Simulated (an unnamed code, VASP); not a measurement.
**Two plane-wave programs on AlCo**

Contents of POSCAR:

```
AlCo
1.0
    2.5967645682      0.0000000000      0.0000000000
    0.0000000000      2.5967645682      0.0000000000
    0.0000000000      0.0000000000      3.4036164162
Al Co
1 1
Direct
    0.5000000000      0.5000000000      0.5000000000
    0.0000000000      0.0000000000      0.0000000000
```

Contents of INCAR.step1:

```
SYSTEM = AlCo
PREC = Accurate
ENCUT = 520
ISMEAR = 0
SIGMA = 0.1
LREAL = .FALSE.
LASPH = .TRUE.
NELM = 150
ISPIN = 2
MAGMOM = 0 3
LMAXMIX = 4
NBANDS = 17
GGA = PE
ALGO = Normal
EDIFF = 1E-4
LWAVE = .TRUE.
LCHARG = .FALSE.
```

The input INCAR.step2:

```
SYSTEM = AlCo
PREC = Accurate
ENCUT = 520
EDIFF = 1E-7
ISMEAR = 0
SIGMA = 0.1
LREAL = .FALSE.
LASPH = .TRUE.
NELM = 150
ALGO = Normal
ISIF = 2
LWAVE = .FALSE.
LCHARG = .FALSE.
ISPIN = 2
MAGMOM = 0 3
LORBIT = 11
LMAXMIX = 4
METAGGA = R2SCAN
LMIXTAU = .TRUE.
NBANDS = 17
ISTART = 1
```

KPOINTS

```
regular mesh
0
G
  8 8 6
  0 0 0
```

Input for the unnamed code:

```yaml
crystal:
  lattice:
    - [2.5967645682, 0.0, 0.0]
    - [0.0, 2.5967645682, 0.0]
    - [0.0, 0.0, 3.4036164162]
  atoms:
    - { symbol: Al, position: [0.5, 0.5, 0.5] }
    - { symbol: Co, position: [0.0, 0.0, 0.0], spin: 3.0 }
basis:
  ecutwfc: 500
kpoints:
  mp_grid: { grid: [8, 8, 6] }
hamiltonian:
  xc: r2scan
scf:
  occupations: { method: gaussian, width: 0.1 }
  lower_state_search: "off"
output:
  forces: true
  stress: true
  eigenvalues: true
  populations: true
magnetization:
  spin_polarized: true
```

Alike in both runs: task single point; functional r2SCAN; k mesh 8 × 8 × 6; occupations gaussian, width 0.1 eV; collinear spin.

|  | VASP | unnamed code |
| --- | --- | --- |
| version | VASP 6.6.1 | unnamed code |
| potentials or method | VASP PAW PBE potentials, release 64 (Al, Co) | scalar-relativistic, plane waves, PAW |
| plane-wave cutoff (eV) | 520 | 500 |
| valence electrons in the cell | 12 | 20 |

```tsv
	VASP	unnamed code	unnamed code less VASP
gap on the k mesh at the Fermi level (eV)	none	none	-
pressure (GPa)	1.7	2.0	+0.33
traceless stress, the component that is largest in VASP (GPa)	-15.78	-15.51	+0.274
net moment per atom (μB)	0.13	0.14	+0.005
size of the moment on the site where the two differ most (μB)	0.29	0.30	+0.012
```

VASP's potentials were made for PBE, not for r2SCAN. Site moments also hang on the region over which each program counts them. A gap of «none» marks a metal or a gap that the smearing closes. VASP's potentials hold 12 valence electrons a cell and the unnamed code's 20, so a difference there can come from the potentials and not from the codes. The unnamed code's warnings: seeded moment not kept, stability check not made.

Cost of the runs:

|  | unnamed code | VASP |
| --- | --- | --- |
| wall time | 20 s | not given |
| run on | 1 thread | 1 core |
| processor | Arm Neoverse V2 | Intel Xeon 6975P-C (Granite Rapids) |
| launch command | `dft run input.yaml --threads 1 --pin off --max-ram 3072MiB --backend cpu --events-out ev --progress --plain --runs-dir out` | `mpirun -np 1 vasp_std > vasp.out` |

Each run was timed once on a shared host, so it is rough. A run may also have computed things that aren't shown. The unnamed code was a development build. These times show the scale of the cost.
